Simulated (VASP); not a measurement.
# HoO (P-6m2) in VASP: further runs, part 2 of 3

VASP 6.6.1.

### Step 4. Single point, PBE

This run uses another cell than the first one, of 22.52 Å³/atom.

INCAR reads:

```
  PREC = Accurate
  ENCUT = 600
  EDIFF = 1E-6
  ISMEAR = 0
  SIGMA = 0.1
  LREAL = F
  LASPH = T
  NELM = 200
  ALGO = Normal
  ISIF = 2
  LWAVE = F
  LCHARG = F
  GGA = PE
  NBANDS = 14
  GGA_COMPAT = F
  LMAXMIX = 6
```

KPOINTS reads:

```
Automatic mesh
0
Gamma
  6 6 4
```

POSCAR reads:

```
HoO
1.0
    3.1474319200      0.0000000000      0.0000000000
   -1.5737159600      2.7257560000      0.0000000000
    0.0000000000      0.0000000000      5.2499123800
Ho O
1 1
Direct
    0.6666666700      0.3333333300      0.0000000000
    0.0000000000      0.0000000000      0.5000000000
```

Potentials or basis: VASP PAW PBE potentials, release 64 (Ho_3, O), 4f in core.

Run with:

```bash
$ cat potpaw_PBE.64/Ho_3/POTCAR potpaw_PBE.64/O/POTCAR > POTCAR
$ mpirun -np 1 vasp_std > vasp.out
```

OUTCAR:

```text
PREC = Accurate
   ENCUT = 600
   EDIFF = 1E-6
   ISMEAR = 0
   LREAL = F
   LASPH = T
   NELM = 200
   ISIF = 2
   GGA = PE

 ion  position               nearest neighbor table
   1  0.667  0.333  0.000-
   2  0.000  0.000  0.500-

  LATTYP: Found a hexagonal cell.
 ALAT       =     3.1474319200
 C/A-ratio  =     1.6679987092

  Lattice vectors:

 A1 = (   3.1474319200,   0.0000000000,   0.0000000000)
 A2 = (  -1.5737159600,   2.7257560000,   0.0000000000)
 A3 = (   0.0000000000,   0.0000000000,   5.2499123800)

Analysis of symmetry for initial positions (statically):
=====================================================================
 Subroutine PRICEL returns:
 Original cell was already a primitive cell.

 Routine SETGRP: Setting up the symmetry group for a
 hexagonal supercell.

 Subroutine GETGRP returns: Found 12 space group operations
 (whereof 12 operations were pure point group operations)
 out of a pool of 24 trial point group operations.

The static configuration has the point symmetry D_3h.

Analysis of symmetry for dynamics (positions and initial velocities):
=====================================================================
 Subroutine PRICEL returns:
 Original cell was already a primitive cell.

 Routine SETGRP: Setting up the symmetry group for a
 hexagonal supercell.

 Subroutine GETGRP returns: Found 12 space group operations
 (whereof 12 operations were pure point group operations)
 out of a pool of 24 trial point group operations.

The dynamic configuration has the point symmetry D_3h.

 Subroutine INISYM returns: Found 12 space group operations
 (whereof 12 operations are pure point group operations),
 and found     1 'primitive' translations

----------------------------------------------------------------------------------------

                                     Primitive cell

  volume of cell :      45.0397

  direct lattice vectors                    reciprocal lattice vectors
     3.147431920  0.000000000  0.000000000     0.317719342  0.183435348  0.000000000
    -1.573715960  2.725756000  0.000000000     0.000000000  0.366870696  0.000000000
     0.000000000  0.000000000  5.249912380     0.000000000  0.000000000  0.190479369

  length of vectors
     3.147431920  3.147431921  5.249912380     0.366870696  0.366870696  0.190479369

  position of ions in fractional coordinates (direct lattice)
     0.666666670  0.333333330  0.000000000
     0.000000000  0.000000000  0.500000000

  ion indices of the primitive-cell ions
   primitive index   ion index
                 1           1
                 2           2

----------------------------------------------------------------------------------------

 KPOINTS: Automatic mesh

Automatic generation of k-mesh.
 Grid dimensions read from file:
 generate k-points for:    6    6    4

 Generating k-lattice:

  Cartesian coordinates                     Fractional coordinates (reciprocal lattice)
     0.052953224  0.030572558  0.000000000     0.166666667 -0.000000000  0.000000000
     0.000000000  0.061145116  0.000000000     0.000000000  0.166666667  0.000000000
     0.000000000  0.000000000  0.047619842     0.000000000  0.000000000  0.250000000

  Length of vectors
     0.061145116  0.061145116  0.047619842

  Shift w.r.t. Gamma in fractional coordinates (k-lattice)
     0.000000000  0.000000000  0.000000000

 Subroutine IBZKPT returns following result:
 ===========================================

 Found     21 irreducible k-points:

 Following reciprocal coordinates:
            Coordinates               Weight
  0.000000  0.000000  0.000000      1.000000
  0.166667  0.000000  0.000000      6.000000
  0.333333  0.000000  0.000000      6.000000
  0.500000  0.000000  0.000000      3.000000
  0.166667  0.166667  0.000000      6.000000
  0.333333  0.166667  0.000000     12.000000
[... 13 lines left out ...]
  0.333333  0.166667  0.500000     12.000000
  0.333333  0.333333  0.500000      2.000000
   k-points           NKPTS =     21   k-points in BZ     NKDIM =     21   number of bands    NBANDS=     14
   number of dos      NEDOS =    301   number of ions     NIONS =      2
   total plane-waves  NPLWV =  32928
   dimension x,y,z NGX =    28 NGY =   28 NGZ =   42
   dimension x,y,z NGXF=    56 NGYF=   56 NGZF=   84
   ions per type =               1   1
   NGX,Y,Z   is equivalent  to a cutoff of  14.79, 14.79, 13.30 a.u.
   NGXF,Y,Z  is equivalent  to a cutoff of  29.58, 29.58, 26.60 a.u.
 SYSTEM =  unknown system
   PREC   = accura    normal or accurate (medium, high low for compatibility)
   ISTART =      0    job   : 0-new  1-cont  2-samecut
   ICHARG =      2    charge: 1-file 2-atom 10-const
   ISPIN  =      1    spin polarized calculation?
   LNONCOLLINEAR =      F non collinear calculations
   LSORBIT =      F    spin-orbit coupling
   LASPH  =      T    aspherical Exc in radial PAW
   ENCUT  =  600.0 eV  44.10 Ry    6.64 a.u.   6.29  6.29 10.49*2*pi/ulx,y,z
   NELM   =    200;   NELMIN=  2; NELMDL= -5     # of ELM steps
   EDIFF  = 0.1E-05   stopping-criterion for ELM
   LREAL  =      F    real-space projection
[... 7 lines left out ...]
   TEBEG  =    0.0;   TEEND  =   0.0 temperature during run
   PSTRESS=    0.0 pullay stress
   NELECT =      15.0000    total number of electrons
   NUPDOWN=      -1.0000    fix difference up-down
   EMIN   =  10.00;   EMAX   =-10.00  energy-range for DOS
   EFERMI =   0.00;   METHOD = LEGACY
   ISMEAR =     0;   SIGMA  =   0.10  broadening in eV -4-tet -1-fermi 0-gaus
   EFERMI_NEDOS =   21; number of points for ismear=-14 and -15
   IALGO  =     38    algorithm
   IMIX   =      4    mixing-type and parameters
     AMIX     =   0.40;   BMIX     =  1.00
     AMIX_MAG =   1.60;   BMIX_MAG =  1.00
  volume/ion in A,a.u.               =      22.52       151.97
  Fermi-wavevector in a.u.,A,eV,Ry     =   1.134767  2.144399 17.520177  1.287697
  Thomas-Fermi vector in A             =   2.271471
   LORBIT       =      0    0 simple, 1 ext, 2 COOP (PROOUT), +10 PAW based schemes
   GGA     = PE    functional components
   LHFCALC =     F    Hartree Fock is set to
   AEXX    =    0.0000 exact exchange contribution
   IVDW    =     0    specifies the selected vdW correction
   LEPSILON=     F    determine dielectric tensor
   LRPA    =     F    only Hartree local field effects (RPA)
 non-spin polarized calculation
 Gauss-broadening in eV      SIGMA  =   0.10
  energy-cutoff  :      600.00
  volume of cell :       45.04
 maximum number of plane-waves:      1521
 NGX is ok and might be reduce to    28
   NGX = 13   NGY = 13   NGZ = 21

 number of electron      14.9999997 magnetization

 Free energy of the ion-electron system (eV)
  ---------------------------------------------------
  ext. energy  EPLUGINS =         0.00000000
  ---------------------------------------------------
  free energy    TOTEN  =        -9.02427057 eV

  energy without entropy =       -9.00396948  energy(sigma->0) =       -9.01412003

 E-fermi :   0.8472     XC(G=0):  -9.3574

 val. band max:        0.8380122672   @ k =   0.3333   0.0000   0.0000
 cond. band min:       0.8892544841   @ k =   0.3333   0.1667   0.5000
 fundamental gap:      0.0512422170
 Fermi energy:         0.8471830191

 k-point     1 :       0.0000    0.0000    0.0000
  band No.  band energies     occupation
      1     -23.2031      2.00000
      2     -22.5416      2.00000
      3     -22.5416      2.00000
      4     -14.8476      2.00000
      5      -2.4224      2.00000
      6      -1.0826      2.00000
      7       1.0826      0.00087
      8       1.0826      0.00087
      9       3.3456      0.00000
     10       3.4840      0.00000
     11       3.4840      0.00000
     12       7.0117      0.00000
     13       7.0117      0.00000
     14       7.8235      0.00000
[... 324 lines left out ...]
 k-point    21 :       0.3333    0.3333    0.5000
  band No.  band energies     occupation
      1     -23.4637      2.00000
      2     -23.4616      2.00000
      3     -22.9765      2.00000
      4     -14.3951      2.00000
      5      -0.5987      2.00000
      6      -0.5856      2.00000
      7      -0.2536      2.00000
      8       2.2863      0.00000
      9       3.0504      0.00000
     10       3.1586      0.00000
     11       3.4938      0.00000
     12       5.3953      0.00000
     13       9.3532      0.00000
     14      11.8061      0.00000

------------------------ aborting loop because EDIFF is reached ----------------------------------------

  FORCE on cell =-STRESS in cart. coord.  units (eV):
  Direction    XX          YY          ZZ          XY          YZ          ZX
  --------------------------------------------------------------------------------------
  -------------------------------------------------------------------------------------
  Total        2.0692760      2.0692760    -12.6274677      0.0000000      0.0000000     -0.0000000
  in kB       73.6094585     73.6094585   -449.1914413      0.0000000      0.0000000     -0.0000000
  external PRESSURE =    -100.6575081 kB  Pullay stress =       0.0000000 kB

 VOLUME and BASIS-vectors are now :
 -----------------------------------------------------------------------------
  energy-cutoff  :      600.00
  volume of cell :       45.04
      direct lattice vectors                 reciprocal lattice vectors
     3.147431920  0.000000000  0.000000000     0.317719342  0.183435348  0.000000000
    -1.573715960  2.725756000  0.000000000     0.000000000  0.366870696  0.000000000
     0.000000000  0.000000000  5.249912380     0.000000000  0.000000000  0.190479369

 POSITION                                       TOTAL-FORCE (eV/Angst)
 -----------------------------------------------------------------------------------
      1.57372      0.90859      0.00000        -0.000000      0.000000      0.000000
      0.00000      0.00000      2.62496         0.000000      0.000000      0.000000
 -----------------------------------------------------------------------------------
    total drift:                               -0.000001      0.000001     -0.000000

  FREE ENERGIE OF THE ION-ELECTRON SYSTEM (eV)
  ---------------------------------------------------
  free  energy   TOTEN  =        -9.0242705731 eV

  energy  without entropy=       -9.0039694832  energy(sigma->0) =       -9.01412003
```

OSZICAR:

```text
N       E                     dE             d eps       ncg     rms          rms(c)
DAV:   1     0.853045835006E+02    0.85305E+02   -0.70996E+03   652   0.108E+03
DAV:   2    -0.194747076371E+01   -0.87252E+02   -0.76762E+02   900   0.311E+02
DAV:   3    -0.111596662435E+02   -0.92122E+01   -0.87828E+01   842   0.747E+01
DAV:   4    -0.113298171021E+02   -0.17015E+00   -0.16967E+00   784   0.881E+00
DAV:   5    -0.113319075402E+02   -0.20904E-02   -0.20903E-02   816   0.120E+00    0.112E+01
DAV:   6    -0.150553636766E+02   -0.37235E+01   -0.42679E+01   930   0.234E+01    0.359E+01
DAV:   7    -0.902094881159E+01    0.60344E+01   -0.88214E+00   922   0.158E+01    0.811E+00
DAV:   8    -0.906656232751E+01   -0.45614E-01   -0.85525E-01   786   0.611E+00    0.554E+00
DAV:   9    -0.903361508356E+01    0.32947E-01   -0.13227E-01   820   0.252E+00    0.889E-01
DAV:  10    -0.902952502338E+01    0.40901E-02   -0.60042E-03   802   0.603E-01    0.727E-01
DAV:  11    -0.902519378189E+01    0.43312E-02   -0.21051E-02   924   0.103E+00    0.428E-01
DAV:  12    -0.902458220586E+01    0.61158E-03   -0.49664E-04   748   0.166E-01    0.252E-01
DAV:  13    -0.902437299688E+01    0.20921E-03   -0.95315E-05   918   0.725E-02    0.146E-01
DAV:  14    -0.902426545910E+01    0.10754E-03   -0.15037E-04   946   0.698E-02    0.122E-02
DAV:  15    -0.902427402047E+01   -0.85614E-05   -0.90983E-06   862   0.196E-02    0.291E-02
DAV:  16    -0.902426996963E+01    0.40508E-05   -0.66904E-06   520   0.118E-02    0.439E-03
DAV:  17    -0.902427057311E+01   -0.60348E-06   -0.46320E-07   366   0.990E-03
   1 F= -.90242706E+01 E0= -.90141200E+01  d E =-.203011E-01
```

Run time: 12 s. Hardware: 1 thread of AMD EPYC 9R45 (Zen 5), shared host; peak memory 0.15 GiB.

What came out:

| Quantity | Value |
| --- | --- |
| Free energy | -9.0243 eV |
| Pressure | -10.1 GPa |
| Band gap on the k mesh | zero (an odd number of electrons rules out a gap without spin polarisation) |

Levels at points of the mesh, in eV from the Fermi level:
```tsv
k point	band 4	band 5	band 6	band 7	band 8	band 9	band 10	band 11
(0.00, 0.00, 0.00)	-15.69	-3.27	-1.93	0.24	0.24	2.50	2.64	2.64
(0.50, 0.00, 0.00)	-15.28	-2.21	-1.91	-1.16	-0.09	2.05	4.46	4.93
(0.00, 0.00, 0.50)	-15.64	-4.15	-1.03	0.26	0.26	2.57	2.57	4.32
(0.50, 0.00, 0.50)	-15.29	-2.09	-1.87	-0.63	-0.17	1.10	4.22	5.19
```

Caveat: the k points lie up to 0.38 Å⁻¹ apart, too coarse for converged energies and pressures of a metal; spin-orbit coupling is left out, which moves the levels of the heavy elements; the 4f electrons are frozen in the core, so they carry no moment and show no levels; an odd number of electrons without spin polarisation forces a metal; a magnetic or distorted state may lie lower; the run has no spin polarisation. With open d or f shells a metallic result of PBE can be an artefact of self-interaction; +U or a hybrid may open a gap.

### Step 5. Relaxation of cell and atoms, PBE

INCAR reads:

```
PREC     = Accurate       # precision mode
ENCUT    = 600            # plane-wave cutoff, eV
EDIFF    = 1E-7           # SCF threshold, eV
ISMEAR   = 0              # smearing method
SIGMA    = 0.1            # smearing width, eV
LREAL    = False          # projectors in reciprocal space
LASPH    = True           # aspherical terms in the spheres
NELM     = 200            # most SCF steps
ALGO     = Normal         # electronic algorithm
ISIF     = 3              # what is computed and relaxed
LWAVE    = False          # write WAVECAR
LCHARG   = False          # write CHGCAR
GGA      = PE             # functional
IBRION   = 2              # ionic algorithm
NSW      = 90             # ionic steps
EDIFFG   = -0.04          # ionic threshold
GGA_COMPAT= False        
NELMIN   = 4            
LMAXMIX  = 6              # l up to which the mixer works
```

KPOINTS reads:

```
Automatic mesh
0
Gamma
  6 6 6
```

POSCAR reads:

```
HoO
1.0
    3.2471634101      0.0000000000      0.0000000000
   -1.6235817050      2.8121260034      0.0000000000
    0.0000000000      0.0000000000      3.0966235891
Ho O
1 1
Direct
    0.6666666667      0.3333333333      0.0000000000
    0.0000000000      0.0000000000      0.5000000000
```

Run with:

```bash
$ cat potpaw_PBE.64/Ho_3/POTCAR potpaw_PBE.64/O/POTCAR > POTCAR
$ mpirun -np 1 vasp_std > vasp.out
```

Run time: 11 s. Hardware: 1 thread of AMD EPYC 9R45 (Zen 5), shared host; peak memory 0.14 GiB.

It converged, with:

| Quantity | Value |
| --- | --- |
| Free energy | -14.5271 eV |
| Relaxed volume | 14.21 Å³/atom |
| Relaxed cell | a = 3.260 Å, b = 3.260 Å, c = 3.088 Å, α = 90.00°, β = 90.00°, γ = 120.00° |
| Space group after relaxing (to 0.1 Å) | P-6m2 (No. 187) |
| Energy gained by relaxing | 0.3 meV/atom |
| Ionic steps | 2 |
| Pressure after relaxing | -0.3 GPa |
| Band gap on the k mesh | zero (an odd number of electrons rules out a gap without spin polarisation) |

Step by step:
```tsv
step	energy change (eV)	largest force (eV/Å)	pressure (GPa)	volume (Å³)
1	0.0000	0.0000	0.41	28.28
2	-0.0006	0.0000	-0.31	28.42
```

Final structure:
```
CELL_PARAMETERS angstrom
3.26013 0.00000 0.00000
-1.63006 2.82335 0.00000
0.00000 0.00000 3.08795
ATOMIC_POSITIONS crystal
Ho 0.66667 0.33333 0.00000
O 0.00000 0.00000 0.50000
```

Levels at points of the mesh, in eV from the Fermi level:
```csv
k point,band 5,band 6,band 7,band 8,band 9,band 10
"(0.00, 0.00, 0.00)",-5.15,-5.15,-4.36,-2.07,-0.24,3.58
"(0.50, 0.00, 0.00)",-7.08,-5.31,-4.63,-1.36,2.99,5.32
"(0.00, 0.00, 0.50)",-7.68,-4.91,-4.91,1.70,1.98,1.98
"(0.50, 0.00, 0.50)",-6.43,-5.96,-5.80,0.58,2.66,6.03
```

Caveat: the k points lie up to 0.37 Å⁻¹ apart in the final cell, too coarse for converged energies and pressures of a metal; spin-orbit coupling is left out, which moves the levels of the heavy elements; the 4f electrons are frozen in the core, so they carry no moment and show no levels; an odd number of electrons without spin polarisation forces a metal; a magnetic or distorted state may lie lower; the run has no spin polarisation. With open d or f shells a metallic result of PBE can be an artefact of self-interaction; +U or a hybrid may open a gap.

[end of part 2 of 3]

The gap in the log of VASP goes by the Fermi energy; the results here count the filled bands.